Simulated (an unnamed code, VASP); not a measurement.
# H in VASP and in the unnamed code

```
CELL_PARAMETERS angstrom
4.01374 0.00054 -0.00641
-2.00641 3.45162 0.00241
-0.00843 -0.00121 5.23576
ATOMIC_POSITIONS crystal
H 0.32949 0.66169 0.17440
H 0.64417 0.33014 0.67112
H 0.68922 0.34279 0.82730
H 0.33712 0.66539 0.32718
```

Change from the starting cell: all atoms moved at random, cell strained at random.

Alike in both runs: task single point; functional PBE; k mesh 9 × 9 × 6; occupations gaussian, width 0.02 eV; no spin polarisation.

|  | VASP | unnamed code |
| --- | --- | --- |
| version | VASP 6.6.1 | unnamed code |
| potentials or method | VASP PAW PBE potentials, release 64 (H) | scalar-relativistic, plane waves, PAW |
| plane-wave cutoff (eV) | 520 | 420 |
| valence electrons in the cell | 4 | 4 |

|  | VASP | unnamed code | unnamed code less VASP |
| --- | --- | --- | --- |
| gap on the k mesh at the Fermi level (eV) | 8.67 | 8.67 | -0.001 |
| least direct gap on the mesh (eV) | 8.67 | 8.67 | -0.001 |
| pressure (GPa) | -2.3 | -2.2 | +0.11 |
| traceless stress, the component that is largest in VASP (GPa) | -4.28 | -4.27 | +0.003 |
| rms of the force components (eV/Å) | 1.076 | 1.076 | +0.0002 |

Atom by atom the forces differ by 0.001 eV/Å (rms over components). With one functional, cell and mesh, what is left measures potentials, basis and numerics.

How long it took:

|  | VASP | unnamed code |
| --- | --- | --- |
| wall time | not given | 16 s |
| run on | 1 core | 1 thread |
| processor | Intel Xeon 8259CL | not recorded |
| launch command | `mpirun -np 1 vasp_std > vasp.out` | `dft run input.yaml --threads 1 --pin off --max-ram 1331MiB --backend cpu --events-out ev --progress --plain --runs-dir out` |

Each run was timed once on a shared host, so it is rough. A run may also have computed things that aren't shown. The unnamed code was a development build.
